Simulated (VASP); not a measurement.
# Sb in VASP: single point with revPBE+D3(BJ)

Aim: the single point of Sb with revPBE+D3(BJ).

Program: VASP 6.6.1. These are calculated values, not measurements. Logs are shortened: lines on timing, memory, paths and dates and some standing lists are left out, and cuts for length are marked.

### 1 The cell of the first run

The cell holds a slab with vacuum, 2 atoms: a = 4.042 Å, b = 4.042 Å, c = 20.530 Å, α = 90.00°, β = 90.00°, γ = 120.00°.

### 2 Single point, revPBE+D3(BJ)

Contents of INCAR:

```
SYSTEM = Sb
ALGO = Normal ; DIPOL = 0.5 0.5 0.590
EDIFF = 1E-6 ; ENCUT = 400
GGA = RE ; GGA_COMPAT = .FALSE.
IDIPOL = 3 ; ISIF = 2
ISMEAR = 0 ; IVDW = 12
LASPH = .TRUE. ; LCHARG = .FALSE.
LDIPOL = .TRUE. ; LREAL = .FALSE.
LWAVE = .FALSE. ; NBANDS = 12
NELM = 120 ; NELMDL = -8
PREC = Accurate ; SIGMA = 0.04
```

Contents of KPOINTS:

```
k-points
0
G
  12 12 1
  0 0 0
```

Contents of POSCAR:

```
Sb
1.0
    4.0421496963      0.0000000000      0.0000000000
   -2.0210748482      3.5006043229      0.0000000000
    0.0000000000      0.0000000000     20.5300000000
Sb
2
Direct
    0.3333333333      0.6666666667      0.5489522309
    0.6666666667      0.3333333333      0.6304523879
```

Potentials or basis: VASP PAW PBE potentials, release 64 (Sb).

Launch:

```sh
$ cat potpaw_PBE.64/Sb/POTCAR > POTCAR
$ mpirun -np 1 vasp_std > vasp.out
```

OUTCAR:

```text
SYSTEM = Sb
   EDIFF = 1E-6
   ENCUT = 400
   GGA = RE
   ISIF = 2
   ISMEAR = 0
   IVDW = 12
   LASPH = .TRUE.
   LREAL = .FALSE.
   NELM = 120
   NELMDL = -8
   PREC = Accurate
 IVDW          = 12

 ion  position               nearest neighbor table
   1  0.333  0.667  0.549-   2 2.87   2 2.87   2 2.87
   2  0.667  0.333  0.630-   1 2.87   1 2.87   1 2.87

  LATTYP: Found a hexagonal cell.
 ALAT       =     4.0421496963
 C/A-ratio  =     5.0789806273

  Lattice vectors:

 A1 = (   4.0421496963,   0.0000000000,   0.0000000000)
 A2 = (  -2.0210748482,   3.5006043229,   0.0000000000)
 A3 = (   0.0000000000,   0.0000000000,  20.5300000000)

Analysis of symmetry for initial positions (statically):
=====================================================================
 Subroutine PRICEL returns:
 Original cell was already a primitive cell.

 Routine SETGRP: Setting up the symmetry group for a
 hexagonal supercell.

 Subroutine GETGRP returns: Found 12 space group operations
 (whereof  6 operations were pure point group operations)
 out of a pool of 24 trial point group operations.

The static configuration has the point symmetry C_3v.
 The point group associated with its full space group is D_3d.

Analysis of symmetry for dynamics (positions and initial velocities):
=====================================================================
 Subroutine PRICEL returns:
 Original cell was already a primitive cell.

 Routine SETGRP: Setting up the symmetry group for a
 hexagonal supercell.

 Subroutine GETGRP returns: Found 12 space group operations
 (whereof  6 operations were pure point group operations)
 out of a pool of 24 trial point group operations.

The dynamic configuration has the point symmetry C_3v.
 The point group associated with its full space group is D_3d.

 Subroutine INISYM returns: Found 12 space group operations
 (whereof  6 operations are pure point group operations),
 and found     1 'primitive' translations

----------------------------------------------------------------------------------------

                                     Primitive cell

  volume of cell :     290.4988

  direct lattice vectors                    reciprocal lattice vectors
     4.042149696  0.000000000  0.000000000     0.247393114  0.142832481  0.000000000
    -2.021074848  3.500604323  0.000000000     0.000000000  0.285664962  0.000000000
     0.000000000  0.000000000 20.530000000     0.000000000  0.000000000  0.048709206

  length of vectors
     4.042149696  4.042149696 20.530000000     0.285664962  0.285664962  0.048709206

  position of ions in fractional coordinates (direct lattice)
     0.333333333  0.666666667  0.548952231
     0.666666667  0.333333333  0.630452388

  ion indices of the primitive-cell ions
   primitive index   ion index
                 1           1
                 2           2

----------------------------------------------------------------------------------------

 KPOINTS: k-points

Automatic generation of k-mesh.
 Grid dimensions read from file:
 generate k-points for:   12   12    1

 Generating k-lattice:

  Cartesian coordinates                     Fractional coordinates (reciprocal lattice)
     0.020616093  0.011902707  0.000000000     0.083333333  0.000000000  0.000000000
     0.000000000  0.023805413  0.000000000     0.000000000  0.083333333  0.000000000
     0.000000000  0.000000000  0.048709206     0.000000000  0.000000000  1.000000000

  Length of vectors
     0.023805413  0.023805413  0.048709206

  Shift w.r.t. Gamma in fractional coordinates (k-lattice)
     0.000000000  0.000000000  0.000000000

 Subroutine IBZKPT returns following result:
 ===========================================

 Found     19 irreducible k-points:

 Following reciprocal coordinates:
            Coordinates               Weight
  0.000000  0.000000  0.000000      1.000000
  0.083333 -0.000000  0.000000      6.000000
  0.166667 -0.000000  0.000000      6.000000
  0.250000  0.000000  0.000000      6.000000
  0.333333  0.000000  0.000000      6.000000
  0.416667 -0.000000  0.000000      6.000000
[... 11 lines left out ...]
  0.333333  0.250000  0.000000     12.000000
  0.333333  0.333333  0.000000      2.000000
   k-points           NKPTS =     19   k-points in BZ     NKDIM =     19   number of bands    NBANDS=     12
   number of dos      NEDOS =    301   number of ions     NIONS =      2
   total plane-waves  NPLWV = 109760
   dimension x,y,z NGX =    28 NGY =   28 NGZ =  140
   dimension x,y,z NGXF=    56 NGYF=   56 NGZF=  280
   ions per type =               2
   NGX,Y,Z   is equivalent  to a cutoff of  11.52, 11.52, 11.34 a.u.
   NGXF,Y,Z  is equivalent  to a cutoff of  23.03, 23.03, 22.67 a.u.
 SYSTEM =  Sb
   PREC   = accura    normal or accurate (medium, high low for compatibility)
   ISTART =      0    job   : 0-new  1-cont  2-samecut
   ICHARG =      2    charge: 1-file 2-atom 10-const
   ISPIN  =      1    spin polarized calculation?
   LNONCOLLINEAR =      F non collinear calculations
   LSORBIT =      F    spin-orbit coupling
   LASPH  =      T    aspherical Exc in radial PAW
   ENCUT  =  400.0 eV  29.40 Ry    5.42 a.u.   6.59  6.59 33.48*2*pi/ulx,y,z
   NELM   =    120;   NELMIN=  2; NELMDL= -8     # of ELM steps
   EDIFF  = 0.1E-05   stopping-criterion for ELM
   LREAL  =      F    real-space projection
   EDIFFG = 0.1E-04   stopping-criterion for IOM
   NSW    =      0    number of steps for IOM
   IBRION =     -1    ionic relax: 0-MD 1-quasi-New 2-CG
   NFREE  =      0    steps in history (QN), initial steepest desc. (CG)
   ISIF   =      2    stress and relaxation
   ISYM   =      2    0-nonsym 1-usesym 2-fastsym
   POTIM  = 0.5000    time-step for ionic-motion
   TEBEG  =    0.0;   TEEND  =   0.0 temperature during run
   PSTRESS=    0.0 pullay stress
   NELECT =      10.0000    total number of electrons
   NUPDOWN=      -1.0000    fix difference up-down
   EMIN   =  10.00;   EMAX   =-10.00  energy-range for DOS
   EFERMI =   0.00;   METHOD = LEGACY
   ISMEAR =     0;   SIGMA  =   0.04  broadening in eV -4-tet -1-fermi 0-gaus
   EFERMI_NEDOS =   21; number of points for ismear=-14 and -15
   IALGO  =     38    algorithm
   IMIX   =      4    mixing-type and parameters
     AMIX     =   0.40;   BMIX     =  1.00
     AMIX_MAG =   1.60;   BMIX_MAG =  1.00
  volume/ion in A,a.u.               =     145.25       980.19
  Fermi-wavevector in a.u.,A,eV,Ry     =   0.532550  1.006373  3.858735  0.283609
  Thomas-Fermi vector in A             =   1.556087
   LORBIT       =      0    0 simple, 1 ext, 2 COOP (PROOUT), +10 PAW based schemes
   GGA     = RE    functional components
   LHFCALC =     F    Hartree Fock is set to
   AEXX    =    0.0000 exact exchange contribution
   IVDW    =    12    specifies the selected vdW correction
   LEPSILON=     F    determine dielectric tensor
   LRPA    =     F    only Hartree local field effects (RPA)
 non-spin polarized calculation
 Gauss-broadening in eV      SIGMA  =   0.04
  energy-cutoff  :      400.00
  volume of cell :      290.50
 maximum number of plane-waves:      5335
 NGX is ok and might be reduce to    28

 number of electron      10.0000000 magnetization

 dipolmoment           0.000000      0.000000      0.000003 electrons x Angstroem

 number of electron       9.9999999 magnetization

 dipolmoment           0.000000      0.000000     -0.000002 electrons x Angstroem

 Free energy of the ion-electron system (eV)
  ---------------------------------------------------
  ext. energy  EPLUGINS =         0.00000000
  ---------------------------------------------------
  free energy    TOTEN  =        -7.61224846 eV

  energy without entropy =       -7.61224846  energy(sigma->0) =       -7.61224846

 E-fermi :  -1.9197     XC(G=0):  -2.7032

 val. band max:       -2.1519286874   @ k =   0.0000   0.0000   0.0000
 cond. band min:      -1.0404732002   @ k =   0.3333   0.0000   0.0000
 fundamental gap:      1.1114554872
 Fermi energy:        -1.9197026023

 k-point     1 :       0.0000    0.0000    0.0000
  band No.  band energies     occupation
      1     -13.7568      2.00000
      2      -8.7324      2.00000
      3      -3.0974      2.00000
      4      -2.1519      2.00000
      5      -2.1519      2.00000
      6      -0.4426      0.00000
      7       0.6107      0.00000
      8       0.6107      0.00000
      9       1.8316      0.00000
     10       1.9811      0.00000
     11       2.7058      0.00000
     12       3.3191      0.00000

 k-point     2 :       0.0833   -0.0000    0.0000
  band No.  band energies     occupation
      1     -13.6792      2.00000
      2      -8.7185      2.00000
      3      -3.0590      2.00000
      4      -2.9136      2.00000
      5      -2.3360      2.00000
      6      -0.0016      0.00000
      7       0.5484      0.00000
      8       0.7791      0.00000
      9       1.9495      0.00000
     10       2.0692      0.00000
     11       2.7887      0.00000
     12       3.4093      0.00000

 k-point     3 :       0.1667   -0.0000    0.0000
  band No.  band energies     occupation
      1     -13.4489      2.00000
      2      -8.7099      2.00000
      3      -4.0674      2.00000
      4      -2.9741      2.00000
      5      -2.7407      2.00000
      6      -0.4324      0.00000
      7       1.0914      0.00000
      8       1.1542      0.00000
      9       2.2092      0.00000
     10       2.3533      0.00000
     11       3.0213      0.00000
     12       3.6429      0.00000

 k-point     4 :       0.2500    0.0000    0.0000
  band No.  band energies     occupation
      1     -13.0746      2.00000
      2      -8.8193      2.00000
      3      -4.9922      2.00000
      4      -3.1666      2.00000
      5      -2.9679      2.00000
      6      -0.9246      0.00000
      7       1.2344      0.00000
      8       1.2877      0.00000
      9       2.4537      0.00000
     10       2.7504      0.00000
     11       3.3825      0.00000
     12       3.9389      0.00000

 k-point     5 :       0.3333    0.0000    0.0000
  band No.  band energies     occupation
      1     -12.5793      2.00000
      2      -9.1920      2.00000
      3      -5.4492      2.00000
      4      -3.5119      2.00000
      5      -3.2301      2.00000
      6      -1.0405      0.00000
      7       0.7733      0.00000
      8       1.3247      0.00000
      9       2.9430      0.00000
     10       3.0999      0.00000
     11       3.6430      0.00000
     12       4.2970      0.00000
[... 153 lines left out ...]
      1     -11.4866      2.00000
      2     -10.2235      2.00000
      3      -5.5170      2.00000
      4      -4.4703      2.00000
      5      -3.8870      2.00000
      6      -0.3662      0.00000
      7       0.7218      0.00000
      8       0.9146      0.00000
      9       3.1850      0.00000
     10       4.7803      0.00000
     11       4.9381      0.00000
     12       5.0986      0.00000

 k-point    17 :       0.2500    0.2500    0.0000
  band No.  band energies     occupation
      1     -11.8448      2.00000
      2      -9.7980      2.00000
      3      -5.4008      2.00000
      4      -4.9398      2.00000
      5      -3.4503      2.00000
      6      -0.3925      0.00000
      7       0.3889      0.00000
      8       1.6663      0.00000
      9       3.9218      0.00000
     10       3.9403      0.00000
     11       4.3864      0.00000
     12       4.6088      0.00000

 k-point    18 :       0.3333    0.2500    0.0000
  band No.  band energies     occupation
      1     -11.3179      2.00000
      2     -10.3121      2.00000
      3      -5.7479      2.00000
      4      -4.5662      2.00000
      5      -3.8528      2.00000
      6      -0.7269      0.00000
      7       0.8590      0.00000
      8       1.4130      0.00000
      9       4.0773      0.00000
     10       4.5568      0.00000
     11       4.7413      0.00000
     12       5.2121      0.00000

 k-point    19 :       0.3333    0.3333    0.0000
  band No.  band energies     occupation
      1     -10.8004      2.00000
      2     -10.8004      2.00000
      3      -5.9277      2.00000
      4      -4.2016      2.00000
      5      -4.2016      2.00000
      6      -0.9399      0.00000
      7       1.2513      0.00000
      8       1.2513      0.00000
      9       4.3299      0.00000
     10       5.1964      0.00000
     11       5.1964      0.00000
     12       5.6446      0.00000

------------------------ aborting loop because EDIFF is reached ----------------------------------------

 vacuum level on the upper side and lower side of the slab       (xc-potential included)        -0.300        -0.301

 Edisp (eV)   -0.92981

 E8    (eV) :    -0.6930

  FORCE on cell =-STRESS in cart. coord.  units (eV):
  Direction    XX          YY          ZZ          XY          YZ          ZX
  --------------------------------------------------------------------------------------
  -------------------------------------------------------------------------------------
  Total       0.11446     0.11446     0.03304    -0.00000     0.00000    -0.00000
  in kB       0.63129     0.63129     0.18223    -0.00000     0.00000    -0.00000
  external pressure =        0.48 kB  Pullay stress =        0.00 kB

 VOLUME and BASIS-vectors are now :
 -----------------------------------------------------------------------------
  energy-cutoff  :      400.00
  volume of cell :      290.50
      direct lattice vectors                 reciprocal lattice vectors
     4.042149696  0.000000000  0.000000000     0.247393114  0.142832481  0.000000000
    -2.021074848  3.500604323  0.000000000     0.000000000  0.285664962  0.000000000
     0.000000000  0.000000000 20.530000000     0.000000000  0.000000000  0.048709206

 POSITION                                       TOTAL-FORCE (eV/Angst)
 -----------------------------------------------------------------------------------
     -0.00000      2.33374     11.26999        -0.000000      0.000000     -0.024737
      2.02107      1.16687     12.94319         0.000000     -0.000000      0.024737
 -----------------------------------------------------------------------------------
    total drift:                                0.000000      0.000000     -0.000012

  FREE ENERGIE OF THE ION-ELECTRON SYSTEM (eV)
  ---------------------------------------------------
  free  energy   TOTEN  =        -8.5420582886 eV

  energy  without entropy=       -8.5420582886  energy(sigma->0) =       -8.54205829

 vacuum level on the upper side and lower side of the slab         2.092         2.092
```

Run time: 57 s. Hardware: 1 thread of Intel Xeon (Emerald Rapids), shared host; peak memory 0.32 GiB.

What came out:

```
Free energy                : -8.5421 eV
Largest force              : 0.025 eV/Å
Band gap on the k mesh     : 1.11 eV (least direct gap 1.71 eV)
Dispersion energy per atom : -0.465 eV
```

Forces on the atoms (eV/Å):
```
Sb   0.000  0.000 -0.025
Sb   0.000  0.000  0.025
```

Caveat: the PAW data sets were made with another functional, which shifts forces and pressure a little; spin-orbit coupling is left out, which moves the levels of the heavy elements.
